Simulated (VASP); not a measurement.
# Na (Im-3m) in VASP: single point with LDA

Aim: the single point of Na with LDA.

Program: VASP 6.6.1. These are calculated values, not measurements. Logs are shortened: lines on timing, memory, paths and dates and some standing lists are left out, and cuts for length are marked.

## Step 1: The cell of the first run

Symmetry: Im-3m, No. 229, cubic system. The conventional cell has a = 3.141 Å, b = 3.141 Å, c = 3.141 Å, α = 90.00°, β = 90.00°, γ = 90.00°. Within 3.6 Å of Na (site symmetry m-3m) lie 14 Na at 2.72 to 3.14 Å.

## Step 2: Single point, LDA

Input file INCAR:

```
SYSTEM = Na
ALGO = Normal
EDIFF = 1E-6
ENCUT = 500
GGA = CA
GGA_COMPAT = .False.
ISIF = 2
ISMEAR = 0
LASPH = .True.
LCHARG = .True.
LELF = .True.
LREAL = .False.
LVHAR = .True.
LWAVE = .False.
NBANDS = 10
NELM = 120
PREC = Accurate
SIGMA = 0.1
```

Input file KPOINTS:

```
k-points
0
Gamma
  7 7 7
  0 0 0
```

Input file POSCAR:

```
Na
1.0
   -1.5705044980      1.5705044980      1.5705044980
    1.5705044980     -1.5705044980      1.5705044980
    1.5705044980      1.5705044980     -1.5705044980
Na
1
Direct
    0.0000000000      0.0000000000      0.0000000000
```

Potentials or basis: VASP PAW LDA potentials, release 64 (Na_pv).

Started as:

```bash
$ cat potpaw_LDA.64/Na_pv/POTCAR > POTCAR
$ mpirun -np 1 vasp_std > vasp.out
```

OUTCAR:

```text
SYSTEM = Na
   EDIFF = 1E-6
   ENCUT = 500
   GGA = CA
   ISIF = 2
   ISMEAR = 0
   LASPH = .True.
   LREAL = .False.
   NELM = 120
   PREC = Accurate

 ion  position               nearest neighbor table
   1  0.000  0.000  0.000-

  LATTYP: Found a body centered cubic cell.
 ALAT       =     3.1410089960

  Lattice vectors:

 A1 = (  -1.5705044980,   1.5705044980,   1.5705044980)
 A2 = (   1.5705044980,  -1.5705044980,   1.5705044980)
 A3 = (   1.5705044980,   1.5705044980,  -1.5705044980)

Analysis of symmetry for initial positions (statically):
=====================================================================
 Subroutine PRICEL returns:
 Original cell was already a primitive cell.

 Routine SETGRP: Setting up the symmetry group for a
 body centered cubic supercell.

 Subroutine GETGRP returns: Found 48 space group operations
 (whereof 48 operations were pure point group operations)
 out of a pool of 48 trial point group operations.

The static configuration has the point symmetry O_h .

Analysis of symmetry for dynamics (positions and initial velocities):
=====================================================================
 Subroutine PRICEL returns:
 Original cell was already a primitive cell.

 Routine SETGRP: Setting up the symmetry group for a
 body centered cubic supercell.

 Subroutine GETGRP returns: Found 48 space group operations
 (whereof 48 operations were pure point group operations)
 out of a pool of 48 trial point group operations.

The dynamic configuration has the point symmetry O_h .

 Subroutine INISYM returns: Found 48 space group operations
 (whereof 48 operations are pure point group operations),
 and found     1 'primitive' translations

----------------------------------------------------------------------------------------

                                     Primitive cell

  volume of cell :      15.4945

  direct lattice vectors                    reciprocal lattice vectors
    -1.570504498  1.570504498  1.570504498     0.000000000  0.318369034  0.318369034
     1.570504498 -1.570504498  1.570504498     0.318369034  0.000000000  0.318369034
     1.570504498  1.570504498 -1.570504498     0.318369034  0.318369034  0.000000000

  length of vectors
     2.720193584  2.720193584  2.720193584     0.450241806  0.450241806  0.450241806

  position of ions in fractional coordinates (direct lattice)
     0.000000000  0.000000000  0.000000000

  ion indices of the primitive-cell ions
   primitive index   ion index
                 1           1

----------------------------------------------------------------------------------------

 KPOINTS: k-points

Automatic generation of k-mesh.
 Grid dimensions read from file:
 generate k-points for:    7    7    7

 Generating k-lattice:

  Cartesian coordinates                     Fractional coordinates (reciprocal lattice)
     0.000000000  0.045481291  0.045481291     0.142857143  0.000000000  0.000000000
     0.045481291  0.000000000  0.045481291     0.000000000  0.142857143  0.000000000
     0.045481291  0.045481291  0.000000000     0.000000000  0.000000000  0.142857143

  Length of vectors
     0.064320258  0.064320258  0.064320258

  Shift w.r.t. Gamma in fractional coordinates (k-lattice)
     0.000000000  0.000000000  0.000000000

 Subroutine IBZKPT returns following result:
 ===========================================

 Found     20 irreducible k-points:

 Following reciprocal coordinates:
            Coordinates               Weight
  0.000000  0.000000  0.000000      1.000000
  0.142857  0.000000  0.000000     12.000000
  0.285714  0.000000  0.000000     12.000000
  0.428571  0.000000  0.000000     12.000000
  0.142857  0.142857  0.000000     24.000000
  0.285714  0.142857  0.000000     48.000000
[... 12 lines left out ...]
 -0.428571 -0.428571  0.285714      8.000000
 -0.428571  0.428571  0.428571      6.000000
   k-points           NKPTS =     20   k-points in BZ     NKDIM =     20   number of bands    NBANDS=     10
   number of dos      NEDOS =    301   number of ions     NIONS =      1
   total plane-waves  NPLWV =   8000
   dimension x,y,z NGX =    20 NGY =   20 NGZ =   20
   dimension x,y,z NGXF=    40 NGYF=   40 NGZF=   40
   ions per type =               1
   NGX,Y,Z   is equivalent  to a cutoff of  12.22, 12.22, 12.22 a.u.
   NGXF,Y,Z  is equivalent  to a cutoff of  24.45, 24.45, 24.45 a.u.
 SYSTEM =  Na
   PREC   = accura    normal or accurate (medium, high low for compatibility)
   ISTART =      0    job   : 0-new  1-cont  2-samecut
   ICHARG =      2    charge: 1-file 2-atom 10-const
   ISPIN  =      1    spin polarized calculation?
   LNONCOLLINEAR =      F non collinear calculations
   LSORBIT =      F    spin-orbit coupling
   LASPH  =      T    aspherical Exc in radial PAW
   ENCUT  =  500.0 eV  36.75 Ry    6.06 a.u.   4.96  4.96  4.96*2*pi/ulx,y,z
   NELM   =    120;   NELMIN=  2; NELMDL= -5     # of ELM steps
   EDIFF  = 0.1E-05   stopping-criterion for ELM
   LREAL  =      F    real-space projection
   EDIFFG = 0.1E-04   stopping-criterion for IOM
   NSW    =      0    number of steps for IOM
   IBRION =     -1    ionic relax: 0-MD 1-quasi-New 2-CG
   NFREE  =      0    steps in history (QN), initial steepest desc. (CG)
   ISIF   =      2    stress and relaxation
   ISYM   =      2    0-nonsym 1-usesym 2-fastsym
   POTIM  = 0.5000    time-step for ionic-motion
   TEBEG  =    0.0;   TEEND  =   0.0 temperature during run
   PSTRESS=    0.0 pullay stress
   NELECT =       7.0000    total number of electrons
   NUPDOWN=      -1.0000    fix difference up-down
   EMIN   =  10.00;   EMAX   =-10.00  energy-range for DOS
   EFERMI =   0.00;   METHOD = LEGACY
   ISMEAR =     0;   SIGMA  =   0.10  broadening in eV -4-tet -1-fermi 0-gaus
   EFERMI_NEDOS =   21; number of points for ismear=-14 and -15
   IALGO  =     38    algorithm
   IMIX   =      4    mixing-type and parameters
     AMIX     =   0.40;   BMIX     =  1.00
     AMIX_MAG =   1.60;   BMIX_MAG =  1.00
  volume/ion in A,a.u.               =      15.49       104.56
  Fermi-wavevector in a.u.,A,eV,Ry     =   1.256170  2.373817 21.469482  1.577962
  Thomas-Fermi vector in A             =   2.389891
   LORBIT       =      0    0 simple, 1 ext, 2 COOP (PROOUT), +10 PAW based schemes
   GGA     = CA    functional components
   LHFCALC =     F    Hartree Fock is set to
   AEXX    =    0.0000 exact exchange contribution
   IVDW    =     0    specifies the selected vdW correction
   LEPSILON=     F    determine dielectric tensor
   LRPA    =     F    only Hartree local field effects (RPA)
 non-spin polarized calculation
 Gauss-broadening in eV      SIGMA  =   0.10
  energy-cutoff  :      500.00
  volume of cell :       15.49
 maximum number of plane-waves:       410
   NGX =  9   NGY =  9   NGZ =  9

 number of electron       6.9999987 magnetization

 Free energy of the ion-electron system (eV)
  ---------------------------------------------------
  ext. energy  EPLUGINS =         0.00000000
  ---------------------------------------------------
  free energy    TOTEN  =        -0.56762359 eV

  energy without entropy =       -0.56414582  energy(sigma->0) =       -0.56588470

 E-fermi :   4.1992     XC(G=0):  -9.7744

 val. band max:        4.1380606787   @ k =   0.4286   0.0000   0.0000
 cond. band min:       4.6623478865   @ k =  -0.4286   0.4286   0.1429
 fundamental gap:      0.5242872078
 Fermi energy:         4.1992149380

 k-point     1 :       0.0000    0.0000    0.0000
  band No.  band energies     occupation
      1     -20.7465      2.00000
      2     -20.7465      2.00000
      3     -20.7465      2.00000
      4      -1.3750      2.00000
      5      22.4863      0.00000
      6      22.4863      0.00000
      7      22.4863      0.00000
      8      24.4686      0.00000
      9      24.4686      0.00000
     10      25.7388      0.00000

 k-point     2 :       0.1429    0.0000    0.0000
  band No.  band energies     occupation
      1     -20.8578      2.00000
      2     -20.7759      2.00000
      3     -20.7479      2.00000
      4      -0.6910      2.00000
      5      17.9455      0.00000
      6      20.0868      0.00000
      7      22.2231      0.00000
      8      22.3859      0.00000
      9      23.6385      0.00000
     10      28.3852      0.00000

 k-point     3 :       0.2857    0.0000    0.0000
  band No.  band energies     occupation
      1     -21.0964      2.00000
      2     -20.8416      2.00000
      3     -20.7514      2.00000
      4       1.2369      2.00000
      5      12.5148      0.00000
      6      17.7366      0.00000
      7      20.7496      0.00000
      8      21.7849      0.00000
      9      23.6101      0.00000
     10      29.7474      0.00000

 k-point     4 :       0.4286    0.0000    0.0000
  band No.  band energies     occupation
      1     -21.2775      2.00000
      2     -20.8939      2.00000
      3     -20.7542      2.00000
      4       4.1381      1.61288
      5       7.9894      0.00000
      6      16.5294      0.00000
      7      19.9876      0.00000
      8      21.5273      0.00000
      9      22.9911      0.00000
     10      30.3308      0.00000

 k-point     5 :       0.1429    0.1429    0.0000
  band No.  band energies     occupation
      1     -21.0195      2.00000
      2     -20.8149      2.00000
      3     -20.7713      2.00000
      4       0.6130      2.00000
      5      14.7294      0.00000
      6      16.3328      0.00000
      7      21.3522      0.00000
      8      22.3749      0.00000
      9      25.0963      0.00000
     10      29.0142      0.00000

 k-point     6 :       0.2857    0.1429    0.0000
  band No.  band energies     occupation
      1     -21.1931      2.00000
      2     -20.8991      2.00000
      3     -20.7827      2.00000
      4       3.0179      2.00000
      5      10.3834      0.00000
      6      14.3265      0.00000
      7      20.2921      0.00000
      8      22.0160      0.00000
      9      26.0830      0.00000
     10      28.1128      0.00000
[... 131 lines left out ...]
 k-point    17 :      -0.2857    0.2857    0.2857
  band No.  band energies     occupation
      1     -21.0835      2.00000
      2     -20.9525      2.00000
      3     -20.9525      2.00000
      4       3.5623      2.00000
      5      12.7140      0.00000
      6      14.9374      0.00000
      7      14.9374      0.00000
      8      19.5703      0.00000
      9      27.3783      0.00000
     10      28.0511      0.00000

 k-point    18 :      -0.4286    0.4286    0.2857
  band No.  band energies     occupation
      1     -21.1626      2.00000
      2     -21.0134      2.00000
      3     -20.9707      2.00000
      4       6.1544      0.00000
      5       9.6802      0.00000
      6      14.1376      0.00000
      7      14.5457      0.00000
      8      18.5769      0.00000
      9      25.7609      0.00000
     10      28.2220      0.00000

 k-point    19 :      -0.4286   -0.4286    0.2857
  band No.  band energies     occupation
      1     -21.1158      2.00000
      2     -21.1158      2.00000
      3     -20.9793      2.00000
      4       8.4771      0.00000
      5       8.4771      0.00000
      6      11.9768      0.00000
      7      16.3986      0.00000
      8      16.3986      0.00000
      9      24.4401      0.00000
     10      29.0416      0.00000

 k-point    20 :      -0.4286    0.4286    0.4286
  band No.  band energies     occupation
      1     -21.1044      2.00000
      2     -21.0790      2.00000
      3     -21.0790      2.00000
      4       8.3681      0.00000
      5      10.2372      0.00000
      6      13.4269      0.00000
      7      13.4269      0.00000
      8      14.7255      0.00000
      9      23.1368      0.00000
     10      33.3595      0.00000

------------------------ aborting loop because EDIFF is reached ----------------------------------------

  FORCE on cell =-STRESS in cart. coord.  units (eV):
  Direction    XX          YY          ZZ          XY          YZ          ZX
  --------------------------------------------------------------------------------------
  -------------------------------------------------------------------------------------
  Total        2.8828607      2.8828607      2.8828607      0.0000000      0.0000000     -0.0000000
  in kB      298.0963728    298.0963728    298.0963728      0.0000000      0.0000000     -0.0000000
  external PRESSURE =     298.0963728 kB  Pullay stress =       0.0000000 kB

 VOLUME and BASIS-vectors are now :
 -----------------------------------------------------------------------------
  energy-cutoff  :      500.00
  volume of cell :       15.49
      direct lattice vectors                 reciprocal lattice vectors
    -1.570504498  1.570504498  1.570504498     0.000000000  0.318369034  0.318369034
     1.570504498 -1.570504498  1.570504498     0.318369034  0.000000000  0.318369034
     1.570504498  1.570504498 -1.570504498     0.318369034  0.318369034  0.000000000

 POSITION                                       TOTAL-FORCE (eV/Angst)
 -----------------------------------------------------------------------------------
      0.00000      0.00000      0.00000        -0.000000      0.000000     -0.000000
 -----------------------------------------------------------------------------------
    total drift:                                0.000000     -0.000000      0.000000

  FREE ENERGIE OF THE ION-ELECTRON SYSTEM (eV)
  ---------------------------------------------------
  free  energy   TOTEN  =        -0.5676235851 eV

  energy  without entropy=       -0.5641458203  energy(sigma->0) =       -0.56588470
```

It took 1.8 s on 1 thread of Intel Xeon (Emerald Rapids), shared host; peak memory 0.11 GiB.

What came out:

| Item | Value |
| --- | --- |
| Free energy | -0.5676 eV |
| Pressure | 29.8 GPa |
| Band gap on the k mesh | zero (an odd number of electrons rules out a gap without spin polarisation) |

Levels at points of the mesh, in eV from the Fermi level:
```tsv
k point	band 1	band 2	band 3	band 4	band 5	band 6	band 7	band 8	band 9
(0.00, 0.00, 0.00)	-24.95	-24.95	-24.95	-5.57	18.29	18.29	18.29	20.27	20.27
```

Caveat: the k points lie up to 0.40 Å⁻¹ apart, too coarse for converged energies and pressures of a metal.

The gap in the log of VASP goes by the Fermi energy; the results here count the filled bands.